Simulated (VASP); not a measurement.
# La2C4N (P1) in VASP: single point with PBE

Aim: the single point of La2C4N with PBE.

Everything below comes from runs of VASP 6.6.1. Logs are shortened: lines on timing, memory, paths and dates and some standing lists are left out, and cuts for length are marked.

## (1) The cell of the first run

The typed cell holds 7 atoms: a = 4.458 Å, b = 4.061 Å, c = 7.237 Å, α = 74.16°, β = 95.25°, γ = 116.67°.

## (2) Single point, PBE

INCAR reads:

```
SYSTEM = La2C4N
PREC = Accurate ; ENCUT = 520
EDIFF = 1E-6 ; ISMEAR = -1
SIGMA = 0.1 ; LREAL = .FALSE.
LASPH = .TRUE. ; NELM = 200
ALGO = Normal ; ISIF = 2
LWAVE = .FALSE. ; LCHARG = .FALSE.
GGA = PE ; NBANDS = 30
GGA_COMPAT = .FALSE. ; LMAXMIX = 6
```

KPOINTS reads:

```
regular mesh
0
G
  4 4 2
  0 0 0
```

POSCAR reads:

```
La2C4N
1.0
   -2.0159840000      2.0568030000      3.4029640000
    4.0611180000     -0.0064680000      0.0213210000
    2.0030480000      6.0879780000     -3.3613640000
La C N
2 4 1
Direct
    0.9838896595     -0.0004167155      0.9906598055
    0.5015603144      1.0026427265      0.5040578882
    0.0556119870      0.4190764478      0.2367731429
    0.5594638444      0.3423199080      0.8395787914
    0.3863113386      0.5973209653      0.1714170373
    0.7950478026      0.5619164421      0.6654077544
    0.9281791783      0.7212444565      0.4936284741
```

Potentials or basis: VASP PAW PBE potentials, release 64 (La, C, N).

The run is started by

```bash
$ cat potpaw_PBE.64/La/POTCAR potpaw_PBE.64/C/POTCAR potpaw_PBE.64/N/POTCAR > POTCAR
$ mpirun -np 1 vasp_std > vasp.out
```

OUTCAR:

```text
SYSTEM = La2C4N
   PREC = Accurate
   ENCUT = 520
   EDIFF = 1E-6
   ISMEAR = -1
   LREAL = .FALSE.
   LASPH = .TRUE.
   NELM = 200
   ISIF = 2
   GGA = PE

 ion  position               nearest neighbor table
   1  0.984  1.000  0.991-   4 2.49   5 2.65   3 2.67   3 2.69   4 2.80   5 2.87
   2  0.502  0.003  0.504-   7 2.29   6 2.60   7 2.64   6 2.64   7 2.66   3 2.84
   3  0.056  0.419  0.237-   5 1.38   1 2.67   1 2.69   2 2.84
   4  0.559  0.342  0.840-   6 1.51   1 2.49   1 2.80
   5  0.386  0.597  0.171-   3 1.38   1 2.65   1 2.87
   6  0.795  0.562  0.665-   7 1.29   4 1.51   2 2.60   2 2.64
   7  0.928  0.721  0.494-   6 1.29   2 2.29   2 2.64   2 2.66

  LATTYP: Found a triclinic cell.
 ALAT       =     4.4581155273
 B/A-ratio  =     2.5842361651
 C/A-ratio  =     1.0059541697
 COS(alpha) =     0.0016445269
 COS(beta)  =     0.5875465818
 COS(gamma) =     0.6459286840

  Lattice vectors:

 A1 = (   2.0159840000,  -2.0568030000,  -3.4029640000)
 A2 = (   8.1351720000,  -8.1577170000,   0.0010420000)
 A3 = (  -2.0451340000,  -2.0503350000,  -3.4242850000)

Analysis of symmetry for initial positions (statically):
=====================================================================
 Subroutine PRICEL returns:
 Original cell was already a primitive cell.

 Routine SETGRP: Setting up the symmetry group for a
 triclinic supercell.

 Subroutine GETGRP returns: Found  1 space group operations
 (whereof  1 operations were pure point group operations)
 out of a pool of  2 trial point group operations.

The static configuration has the point symmetry C_1 .

Analysis of symmetry for dynamics (positions and initial velocities):
=====================================================================
 Subroutine PRICEL returns:
 Original cell was already a primitive cell.

 Routine SETGRP: Setting up the symmetry group for a
 triclinic supercell.

 Subroutine GETGRP returns: Found  1 space group operations
 (whereof  1 operations were pure point group operations)
 out of a pool of  2 trial point group operations.

The dynamic configuration has the point symmetry C_1 .

 Subroutine INISYM returns: Found  1 space group operations
 (whereof  1 operations are pure point group operations),
 and found     1 'primitive' translations

----------------------------------------------------------------------------------------

                                     Primitive cell

  volume of cell :     112.5619

  direct lattice vectors                    reciprocal lattice vectors
    -2.015984000  2.056803000  3.402964000    -0.000960010  0.121654030  0.219763201
     4.061118000 -0.006468000  0.021321000     0.245472451 -0.000353976  0.145636743
     2.003048000  6.087978000 -3.361364000     0.000585131  0.123157366 -0.074091535

  length of vectors
     4.458115527  4.061179118  7.237019093     0.251190145  0.285424089  0.143727641

  position of ions in fractional coordinates (direct lattice)
     0.983889660  0.999583284  0.990659806
     0.501560314  0.002642726  0.504057888
     0.055611987  0.419076448  0.236773143
     0.559463844  0.342319908  0.839578791
     0.386311339  0.597320965  0.171417037
     0.795047803  0.561916442  0.665407754
     0.928179178  0.721244457  0.493628474

  ion indices of the primitive-cell ions
   primitive index   ion index
                 1           1
                 2           2
                 3           3
                 4           4
                 5           5
                 6           6
                 7           7

----------------------------------------------------------------------------------------

 KPOINTS: regular mesh

Automatic generation of k-mesh.
 Grid dimensions read from file:
 generate k-points for:    4    4    2

 Generating k-lattice:

  Cartesian coordinates                     Fractional coordinates (reciprocal lattice)
    -0.000240002  0.030413508  0.054940800     0.250000000  0.000000000  0.000000000
     0.061368113 -0.000088494  0.036409186     0.000000000  0.250000000  0.000000000
     0.000292566  0.061578683 -0.037045767     0.000000000  0.000000000  0.500000000

  Length of vectors
     0.062797536  0.071356022  0.071863820

  Shift w.r.t. Gamma in fractional coordinates (k-lattice)
     0.000000000  0.000000000  0.000000000

 Subroutine IBZKPT returns following result:
 ===========================================

 Found     20 irreducible k-points:

 Following reciprocal coordinates:
            Coordinates               Weight
  0.000000  0.000000  0.000000      1.000000
  0.250000  0.000000  0.000000      2.000000
  0.500000  0.000000  0.000000      1.000000
  0.000000  0.250000  0.000000      2.000000
  0.250000  0.250000  0.000000      2.000000
  0.500000  0.250000  0.000000      2.000000
[... 12 lines left out ...]
  0.250000  0.500000  0.500000      2.000000
  0.500000  0.500000  0.500000      1.000000
   k-points           NKPTS =     20   k-points in BZ     NKDIM =     20   number of bands    NBANDS=     30
   number of dos      NEDOS =    301   number of ions     NIONS =      7
   total plane-waves  NPLWV =  58320
   dimension x,y,z NGX =    36 NGY =   30 NGZ =   54
   dimension x,y,z NGXF=    72 NGYF=   60 NGZF=  108
   ions per type =               2   4   1
   NGX,Y,Z   is equivalent  to a cutoff of  13.42, 12.28, 12.40 a.u.
   NGXF,Y,Z  is equivalent  to a cutoff of  26.85, 24.56, 24.81 a.u.
 SYSTEM =  La2C4N
   PREC   = accura    normal or accurate (medium, high low for compatibility)
   ISTART =      0    job   : 0-new  1-cont  2-samecut
   ICHARG =      2    charge: 1-file 2-atom 10-const
   ISPIN  =      1    spin polarized calculation?
   LNONCOLLINEAR =      F non collinear calculations
   LSORBIT =      F    spin-orbit coupling
   LASPH  =      T    aspherical Exc in radial PAW
   ENCUT  =  520.0 eV  38.22 Ry    6.18 a.u.   8.29  7.55 13.46*2*pi/ulx,y,z
   NELM   =    200;   NELMIN=  2; NELMDL= -5     # of ELM steps
   EDIFF  = 0.1E-05   stopping-criterion for ELM
   LREAL  =      F    real-space projection
   EDIFFG = 0.1E-04   stopping-criterion for IOM
   NSW    =      0    number of steps for IOM
   IBRION =     -1    ionic relax: 0-MD 1-quasi-New 2-CG
   NFREE  =      0    steps in history (QN), initial steepest desc. (CG)
   ISIF   =      2    stress and relaxation
   ISYM   =      2    0-nonsym 1-usesym 2-fastsym
   POTIM  = 0.5000    time-step for ionic-motion
   TEBEG  =    0.0;   TEEND  =   0.0 temperature during run
   PSTRESS=    0.0 pullay stress
   NELECT =      43.0000    total number of electrons
   NUPDOWN=      -1.0000    fix difference up-down
   EMIN   =  10.00;   EMAX   =-10.00  energy-range for DOS
   EFERMI =   0.00;   METHOD = LEGACY
   ISMEAR =    -1;   SIGMA  =   0.10  broadening in eV -4-tet -1-fermi 0-gaus
   EFERMI_NEDOS =   21; number of points for ismear=-14 and -15
   IALGO  =     38    algorithm
   IMIX   =      4    mixing-type and parameters
     AMIX     =   0.40;   BMIX     =  1.00
     AMIX_MAG =   1.60;   BMIX_MAG =  1.00
  volume/ion in A,a.u.               =      16.08       108.51
  Fermi-wavevector in a.u.,A,eV,Ry     =   1.187865  2.244740 19.198151  1.411024
  Thomas-Fermi vector in A             =   2.324007
   LORBIT       =      0    0 simple, 1 ext, 2 COOP (PROOUT), +10 PAW based schemes
   GGA     = PE    functional components
   LHFCALC =     F    Hartree Fock is set to
   AEXX    =    0.0000 exact exchange contribution
   IVDW    =     0    specifies the selected vdW correction
   LEPSILON=     F    determine dielectric tensor
   LRPA    =     F    only Hartree local field effects (RPA)
 non-spin polarized calculation
  energy-cutoff  :      520.00
  volume of cell :      112.56
 maximum number of plane-waves:      3051
 NGX is ok and might be reduce to    36
   NGX = 17   NGY = 15   NGZ = 27

 number of electron      42.9999999 magnetization

 Free energy of the ion-electron system (eV)
  ---------------------------------------------------
  ext. energy  EPLUGINS =         0.00000000
  ---------------------------------------------------
  free energy    TOTEN  =       -54.61862711 eV

  energy without entropy =      -54.53253813  energy(sigma->0) =      -54.57558262

 E-fermi :   7.4004     XC(G=0): -10.1293

 val. band max:        7.3651149583   @ k =   0.2500   0.5000   0.5000
 cond. band min:       7.4707709653   @ k =   0.2500   0.2500   0.5000
 fundamental gap:      0.1056560070
 Fermi energy:         7.4004207836

 k-point     1 :       0.0000    0.0000    0.0000
  band No.  band energies     occupation
      1     -25.7021      2.00000
      2     -25.2254      2.00000
      3     -12.0042      2.00000
      4     -10.0191      2.00000
      5      -9.6104      2.00000
      6      -9.4251      2.00000
[... 22 lines left out ...]
     29       9.4503      0.00000
     30       9.5116      0.00000

 k-point     2 :       0.2500    0.0000    0.0000
  band No.  band energies     occupation
      1     -25.6814      2.00000
      2     -25.2156      2.00000
      3     -12.5949      2.00000
      4      -9.8644      2.00000
      5      -9.4846      2.00000
      6      -9.2839      2.00000
[... 22 lines left out ...]
     29       9.4512      0.00000
     30       9.5142      0.00000

 k-point     3 :       0.5000    0.0000    0.0000
  band No.  band energies     occupation
      1     -25.6604      2.00000
      2     -25.2058      2.00000
      3     -13.0157      2.00000
      4      -9.6873      2.00000
      5      -9.5397      2.00000
      6      -9.4599      2.00000
[... 550 lines left out ...]
     29       9.4589      0.00000
     30       9.4804      0.00000

 k-point    20 :       0.5000    0.5000    0.5000
  band No.  band energies     occupation
      1     -25.6408      2.00000
      2     -25.1839      2.00000
      3     -12.7964      2.00000
      4      -9.9689      2.00000
      5      -9.6813      2.00000
      6      -9.4607      2.00000
[... 22 lines left out ...]
     29       9.4116      0.00000
     30       9.4945      0.00000

------------------------ aborting loop because EDIFF is reached ----------------------------------------

  FORCE on cell =-STRESS in cart. coord.  units (eV):
  Direction    XX          YY          ZZ          XY          YZ          ZX
  --------------------------------------------------------------------------------------
  -------------------------------------------------------------------------------------
  Total        1.8074117     -0.1625179    -11.0895129      0.3058875      2.5169059     -0.2781293
  in kB       25.7262473     -2.3132393   -157.8453627      4.3539260     35.8250110     -3.9588227
  external PRESSURE =     -44.8107849 kB  Pullay stress =       0.0000000 kB

 VOLUME and BASIS-vectors are now :
 -----------------------------------------------------------------------------
  energy-cutoff  :      520.00
  volume of cell :      112.56
      direct lattice vectors                 reciprocal lattice vectors
    -2.015984000  2.056803000  3.402964000    -0.000960010  0.121654030  0.219763201
     4.061118000 -0.006468000  0.021321000     0.245472451 -0.000353976  0.145636743
     2.003048000  6.087978000 -3.361364000     0.000585131  0.123157366 -0.074091535

 POSITION                                       TOTAL-FORCE (eV/Angst)
 -----------------------------------------------------------------------------------
      4.06026      8.04832      0.03949        -0.135883      0.032457     -1.015446
      0.00925      4.10029      0.01253        -0.027301     -0.656943      1.800393
      2.06407      1.55314     -0.59770        -0.466592      1.371405      4.388951
      1.94405      6.25983     -0.91100         0.280355     -2.869601      5.612543
      1.99035      1.83429      0.75114         0.404024     -0.686227     -4.951181
      2.01205      5.68261      0.48082        -0.039870      2.841936     -4.054394
      2.04663      4.90962      1.51467        -0.014733     -0.033028     -1.780867
 -----------------------------------------------------------------------------------
    total drift:                                0.000473     -0.001908      0.000238

  FREE ENERGIE OF THE ION-ELECTRON SYSTEM (eV)
  ---------------------------------------------------
  free  energy   TOTEN  =       -54.6186271067 eV

  energy  without entropy=      -54.5325381254  energy(sigma->0) =      -54.57558262
```

It took 85 s on 1 thread of Intel Xeon 8481C, shared host; peak memory 0.27 GiB.

What came out:

| Item | Value |
| --- | --- |
| Free energy | -54.6186 eV |
| Pressure | -4.5 GPa |
| Largest force | 6.310 eV/Å |
| Band gap on the k mesh | zero (an odd number of electrons rules out a gap without spin polarisation) |

Forces in eV/Å, atoms in the order of the input:
```
La  -0.136  0.032 -1.015
La  -0.027 -0.657  1.800
C   -0.467  1.371  4.389
C    0.280 -2.870  5.613
C    0.404 -0.686 -4.951
C   -0.040  2.842 -4.054
N   -0.015 -0.033 -1.781
```

Stress tensor (GPa, compression positive):
```
  2.57   0.44  -0.40
  0.44  -0.23   3.58
 -0.40   3.58 -15.78
```

Caveat: the k points lie up to 0.45 Å⁻¹ apart, too coarse for converged energies and pressures of a metal; spin-orbit coupling is left out, which moves the levels of the heavy elements; an odd number of electrons without spin polarisation forces a metal; a magnetic or distorted state may lie lower.

The gap in the log of VASP goes by the Fermi energy; the results here count the filled bands.